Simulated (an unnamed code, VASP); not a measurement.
PbSeO: VASP beside the unnamed code

```xyz
3
Lattice="3.6666 0.0000 0.0000 -1.8333 3.1753 0.0000 0.0000 0.0000 29.5544" Properties=species:S:1:pos:R:3 pbc="T T T"
Pb    0.0000    0.0000    9.2880
O     0.0000    2.1169   10.1912
Se    1.8333    1.0584    7.5208
```

Alike in both runs: task single point; functional PBE; k mesh 12 × 12 × 1; occupations fermi-dirac, width 0.02 eV; no spin polarisation.

|  | VASP | unnamed code |
| --- | --- | --- |
| version | VASP 6.6.1 | unnamed code |
| potentials or method | VASP PAW PBE potentials, release 64 (Pb_d, O, Se) | plane waves, PAW |
| plane-wave cutoff (eV) | 520 | 420 |
| valence electrons in the cell | 26 | 36 |

|  | VASP | unnamed code | unnamed code less VASP |
| --- | --- | --- | --- |
| rms of the force components (eV/Å) | 0.174 | 0.166 | -0.0079 |

Atom by atom the forces differ by 0.009 eV/Å (rms over components). With one functional, cell and mesh, what is left measures potentials, basis and numerics. VASP's potentials hold 26 valence electrons a cell and the unnamed code's 36, so a difference there can come from the potentials and not from the codes. The unnamed code's warnings: xc potential rough in thin density.

Neither program's run includes spin-orbit coupling.

Cost of the runs:

|  | VASP | unnamed code |
| --- | --- | --- |
| wall time | not given | 7.4 s |
| run on | 1 core | 4 threads |
| processor | Intel Xeon 8481C | Arm Neoverse V2 |
| launch command | `mpirun -np 1 vasp_std > vasp.out` | `dft run input.yaml --threads 4 --pin off --max-ram 5529MiB --backend cpu --events-out ev --progress --plain --runs-dir out` |

Each time is that of a single run on a shared host, so it is rough. A time includes anything else that the run computed. The unnamed code was a development build. These times show the scale of the cost.
